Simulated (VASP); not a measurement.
# AuI3 (Pm-3m) in VASP: single point with PBE

Aim: the single point of AuI3 with PBE.

All numbers are computed with VASP 6.6.1; they aren't measurements. Logs are shortened: lines on timing, memory, paths and dates and some standing lists are left out, and cuts for length are marked.

**1. The cell of the first run**

The structure is cubic, space group Pm-3m (No. 221). Conventional cell: a = 6.140 Å, b = 6.140 Å, c = 6.140 Å, α = 90.00°, β = 90.00°, γ = 90.00°. Within 4.0 Å of Au (site symmetry m-3m) lie 6 I at 3.07 Å. I (site symmetry 4/mmm) has 2 Au at 3.07 Å within 4.0 Å.

**2. Single point, PBE, collinear spin**

Contents of INCAR:

```
SYSTEM = AuI3
PREC = Accurate
ENCUT = 500
EDIFF = 1E-6
ISMEAR = 0
SIGMA = 0.05
LREAL = .FALSE.
LASPH = .TRUE.
NELM = 200
ALGO = Normal
ISIF = 2
LWAVE = .FALSE.
LCHARG = .TRUE.
ISPIN = 2
MAGMOM = 2 0 0 0
LORBIT = 11
LMAXMIX = 4
GGA = PE
LELF = .TRUE.
LVHAR = .TRUE.
NBANDS = 28
GGA_COMPAT = .FALSE.
```

Contents of KPOINTS:

```
Automatic mesh
0
G
  3 3 3
  0 0 0
```

Contents of POSCAR:

```
AuI3
1.0
    6.1403985300      0.0000000000      0.0000000000
    0.0000000000      6.1403985300      0.0000000000
    0.0000000000      0.0000000000      6.1403985300
Au I
1 3
Direct
    0.0000000000      0.0000000000      0.0000000000
    0.5000000000      0.0000000000      0.0000000000
    0.0000000000      0.0000000000      0.5000000000
    0.0000000000      0.5000000000      0.0000000000
```

Potentials or basis: VASP PAW PBE potentials, release 64 (Au, I).

Started as:

```sh
$ cat potpaw_PBE.64/Au/POTCAR potpaw_PBE.64/I/POTCAR > POTCAR
$ mpirun -np 1 vasp_std > vasp.out
```

OUTCAR:

```text
SYSTEM = AuI3
   PREC = Accurate
   ENCUT = 500
   EDIFF = 1E-6
   ISMEAR = 0
   LREAL = .FALSE.
   LASPH = .TRUE.
   NELM = 200
   ISIF = 2
   ISPIN = 2
   LORBIT = 11
   GGA = PE

 ion  position               nearest neighbor table
   1  0.000  0.000  0.000-   2 3.07   3 3.07   4 3.07   3 3.07   4 3.07   2 3.07
   2  0.500  0.000  0.000-   1 3.07   1 3.07
   3  0.000  0.000  0.500-   1 3.07   1 3.07
   4  0.000  0.500  0.000-   1 3.07   1 3.07

  LATTYP: Found a simple cubic cell.
 ALAT       =     6.1403985300

  Lattice vectors:

 A1 = (   6.1403985300,   0.0000000000,   0.0000000000)
 A2 = (   0.0000000000,   6.1403985300,   0.0000000000)
 A3 = (   0.0000000000,   0.0000000000,   6.1403985300)

Analysis of symmetry for initial positions (statically):
=====================================================================
 Subroutine PRICEL returns:
 Original cell was already a primitive cell.

 Routine SETGRP: Setting up the symmetry group for a
 simple cubic supercell.

 Subroutine GETGRP returns: Found 48 space group operations
 (whereof 48 operations were pure point group operations)
 out of a pool of 48 trial point group operations.

The static configuration has the point symmetry O_h .

Analysis of symmetry for dynamics (positions and initial velocities):
=====================================================================
 Subroutine PRICEL returns:
 Original cell was already a primitive cell.

 Routine SETGRP: Setting up the symmetry group for a
 simple cubic supercell.

 Subroutine GETGRP returns: Found 48 space group operations
 (whereof 48 operations were pure point group operations)
 out of a pool of 48 trial point group operations.

The dynamic configuration has the point symmetry O_h .

Analysis of structural, dynamic, and magnetic symmetry:
=====================================================================
 Subroutine PRICEL returns:
 Original cell was already a primitive cell.

 Routine SETGRP: Setting up the symmetry group for a
 simple cubic supercell.

 Subroutine GETGRP returns: Found 48 space group operations
 (whereof 48 operations were pure point group operations)
 out of a pool of 48 trial point group operations.

The overall configuration has the point symmetry O_h .

 Subroutine INISYM returns: Found 48 space group operations
 (whereof 48 operations are pure point group operations),
 and found     1 'primitive' translations

----------------------------------------------------------------------------------------

                                     Primitive cell

  volume of cell :     231.5206

  direct lattice vectors                    reciprocal lattice vectors
     6.140398530  0.000000000  0.000000000     0.162855879  0.000000000  0.000000000
     0.000000000  6.140398530  0.000000000     0.000000000  0.162855879  0.000000000
     0.000000000  0.000000000  6.140398530     0.000000000  0.000000000  0.162855879

  length of vectors
     6.140398530  6.140398530  6.140398530     0.162855879  0.162855879  0.162855879

  position of ions in fractional coordinates (direct lattice)
     0.000000000  0.000000000  0.000000000
     0.500000000  0.000000000  0.000000000
     0.000000000  0.000000000  0.500000000
     0.000000000  0.500000000  0.000000000

  ion indices of the primitive-cell ions
   primitive index   ion index
                 1           1
                 2           2
                 3           3
                 4           4

----------------------------------------------------------------------------------------

 KPOINTS: Automatic mesh

Automatic generation of k-mesh.
 Grid dimensions read from file:
 generate k-points for:    3    3    3

 Generating k-lattice:

  Cartesian coordinates                     Fractional coordinates (reciprocal lattice)
     0.054285293  0.000000000  0.000000000     0.333333333  0.000000000  0.000000000
     0.000000000  0.054285293  0.000000000     0.000000000  0.333333333  0.000000000
     0.000000000  0.000000000  0.054285293     0.000000000  0.000000000  0.333333333

  Length of vectors
     0.054285293  0.054285293  0.054285293

  Shift w.r.t. Gamma in fractional coordinates (k-lattice)
     0.000000000  0.000000000  0.000000000

 Subroutine IBZKPT returns following result:
 ===========================================

 Found      4 irreducible k-points:

 Following reciprocal coordinates:
            Coordinates               Weight
  0.000000  0.000000  0.000000      1.000000
  0.333333  0.000000  0.000000      6.000000
  0.333333  0.333333  0.000000     12.000000
  0.333333  0.333333  0.333333      8.000000
   k-points           NKPTS =      4   k-points in BZ     NKDIM =      4   number of bands    NBANDS=     28
   number of dos      NEDOS =    301   number of ions     NIONS =      4
   total plane-waves  NPLWV = 110592
   dimension x,y,z NGX =    48 NGY =   48 NGZ =   48
   dimension x,y,z NGXF=    96 NGYF=   96 NGZF=   96
   ions per type =               1   3
   NGX,Y,Z   is equivalent  to a cutoff of  13.00, 13.00, 13.00 a.u.
   NGXF,Y,Z  is equivalent  to a cutoff of  25.99, 25.99, 25.99 a.u.
 SYSTEM =  AuI3
   PREC   = accura    normal or accurate (medium, high low for compatibility)
   ISTART =      0    job   : 0-new  1-cont  2-samecut
   ICHARG =      2    charge: 1-file 2-atom 10-const
   ISPIN  =      2    spin polarized calculation?
   LNONCOLLINEAR =      F non collinear calculations
   LSORBIT =      F    spin-orbit coupling
   LASPH  =      T    aspherical Exc in radial PAW
   ENCUT  =  500.0 eV  36.75 Ry    6.06 a.u.  11.20 11.20 11.20*2*pi/ulx,y,z
   NELM   =    200;   NELMIN=  2; NELMDL= -5     # of ELM steps
   EDIFF  = 0.1E-05   stopping-criterion for ELM
   LREAL  =      F    real-space projection
   EDIFFG = 0.1E-04   stopping-criterion for IOM
   NSW    =      0    number of steps for IOM
   IBRION =     -1    ionic relax: 0-MD 1-quasi-New 2-CG
   NFREE  =      0    steps in history (QN), initial steepest desc. (CG)
   ISIF   =      2    stress and relaxation
   ISYM   =      2    0-nonsym 1-usesym 2-fastsym
   POTIM  = 0.5000    time-step for ionic-motion
   TEBEG  =    0.0;   TEEND  =   0.0 temperature during run
   PSTRESS=    0.0 pullay stress
   NELECT =      32.0000    total number of electrons
   NUPDOWN=      -1.0000    fix difference up-down
   EMIN   =  10.00;   EMAX   =-10.00  energy-range for DOS
   EFERMI =   0.00;   METHOD = LEGACY
   ISMEAR =     0;   SIGMA  =   0.05  broadening in eV -4-tet -1-fermi 0-gaus
   EFERMI_NEDOS =   21; number of points for ismear=-14 and -15
   IALGO  =     38    algorithm
   IMIX   =      4    mixing-type and parameters
     AMIX     =   0.40;   BMIX     =  1.00
     AMIX_MAG =   1.60;   BMIX_MAG =  1.00
  volume/ion in A,a.u.               =      57.88       390.59
  Fermi-wavevector in a.u.,A,eV,Ry     =   0.846438  1.599535  9.747983  0.716457
  Thomas-Fermi vector in A             =   1.961785
   LORBIT       =     11    0 simple, 1 ext, 2 COOP (PROOUT), +10 PAW based schemes
   GGA     = PE    functional components
   LHFCALC =     F    Hartree Fock is set to
   AEXX    =    0.0000 exact exchange contribution
   IVDW    =     0    specifies the selected vdW correction
   LEPSILON=     F    determine dielectric tensor
   LRPA    =     F    only Hartree local field effects (RPA)
 spin polarized calculation
 Gauss-broadening in eV      SIGMA  =   0.05
  energy-cutoff  :      500.00
  volume of cell :      231.52
 maximum number of plane-waves:      5888
 NGX is ok and might be reduce to    48

 number of electron      31.9999996 magnetization      -0.0007992

 number of electron      31.9999996 magnetization       0.0000229

 Free energy of the ion-electron system (eV)
  ---------------------------------------------------
  ext. energy  EPLUGINS =         0.00000000
  ---------------------------------------------------
  free energy    TOTEN  =        -6.74313566 eV

  energy without entropy =       -6.74313293  energy(sigma->0) =       -6.74313429

 E-fermi :  -0.7208     XC(G=0):  -6.4432

 val. band max:       -0.8685345708   @ k =   0.3333   0.3333   0.3333
 cond. band min:      -0.5674778778   @ k =   0.3333   0.3333   0.3333
 fundamental gap:      0.3010566930
 Fermi energy:        -0.7207565288

 spin component 1

 k-point     1 :       0.0000    0.0000    0.0000
  band No.  band energies     occupation
      1     -12.4019      1.00000
      2     -11.9456      1.00000
      3     -11.9456      1.00000
      4      -3.8558      1.00000
      5      -3.8558      1.00000
      6      -3.8558      1.00000
[... 20 lines left out ...]
     27       9.1625      0.00000
[... 70 lines left out ...]
      5      -4.7435      1.00000
      6      -4.7435      1.00000
[... 20 lines left out ...]
     27       8.2676      0.00000
     28       8.8518      0.00000
 Fermi energy:        -0.7207565288

 spin component 2

 k-point     1 :       0.0000    0.0000    0.0000
  band No.  band energies     occupation
      1     -12.4019      1.00000
      2     -11.9457      1.00000
      3     -11.9457      1.00000
      4      -3.8557      1.00000
      5      -3.8557      1.00000
      6      -3.8557      1.00000
[... 20 lines left out ...]
     27       9.1625      0.00000
[... 71 lines left out ...]
      6      -4.7435      1.00000
[... 20 lines left out ...]
     27       8.2676      0.00000
     28       8.8541      0.00000

------------------------ aborting loop because EDIFF is reached ----------------------------------------

  FORCE on cell =-STRESS in cart. coord.  units (eV):
  Direction    XX          YY          ZZ          XY          YZ          ZX
  --------------------------------------------------------------------------------------
  -------------------------------------------------------------------------------------
  Total       -5.1656152     -5.1656152     -5.1656152      0.0000000     -0.0000000      0.0000000
  in kB      -35.7472760    -35.7472760    -35.7472760      0.0000000     -0.0000000      0.0000000
  external PRESSURE =     -35.7472760 kB  Pullay stress =       0.0000000 kB

 VOLUME and BASIS-vectors are now :
 -----------------------------------------------------------------------------
  energy-cutoff  :      500.00
  volume of cell :      231.52
      direct lattice vectors                 reciprocal lattice vectors
     6.140398530  0.000000000  0.000000000     0.162855879  0.000000000  0.000000000
     0.000000000  6.140398530  0.000000000     0.000000000  0.162855879  0.000000000
     0.000000000  0.000000000  6.140398530     0.000000000  0.000000000  0.162855879

 POSITION                                       TOTAL-FORCE (eV/Angst)
 -----------------------------------------------------------------------------------
      0.00000      0.00000      0.00000         0.000000      0.000000      0.000000
      3.07020      0.00000      0.00000         0.000000      0.000000      0.000000
      0.00000      0.00000      3.07020         0.000000      0.000000      0.000000
      0.00000      3.07020      0.00000         0.000000      0.000000      0.000000
 -----------------------------------------------------------------------------------
    total drift:                                0.000000     -0.000000      0.000000

  FREE ENERGIE OF THE ION-ELECTRON SYSTEM (eV)
  ---------------------------------------------------
  free  energy   TOTEN  =        -6.7431356606 eV

  energy  without entropy=       -6.7431329272  energy(sigma->0) =       -6.74313429

 total charge

# of ion       s       p       d       tot
------------------------------------------
    1        0.510   0.168   8.700   9.378
    2        1.529   2.627   0.011   4.167
    3        1.529   2.627   0.011   4.167
    4        1.529   2.627   0.011   4.167
--------------------------------------------------
tot          5.096   8.049   8.733  21.878

 magnetization (x)

# of ion       s       p       d       tot
------------------------------------------
    1        0.000   0.000  -0.000  -0.000
    2        0.000   0.000  -0.000   0.000
    3        0.000   0.000  -0.000   0.000
    4        0.000   0.000  -0.000   0.000
--------------------------------------------------
tot          0.000   0.000  -0.000   0.000
```

Wall time 85 s (1 thread of Intel Xeon 8481C, shared host); peak memory 0.4 GiB.

What came out:

```
Free energy                                           : -6.7431 eV
Pressure                                              : -3.6 GPa
Band gap on the k mesh                                : zero (filled and empty bands overlap)
Net moment                                            : 0.00 μB per cell
Valence electrons inside the program's atomic spheres : Au 9.38; I 4.17
```

Caveat: the cell stands under tension; spin-orbit coupling is left out, which moves the levels of the heavy elements.

The gap in the log of VASP goes by the Fermi energy; the results here count the filled bands.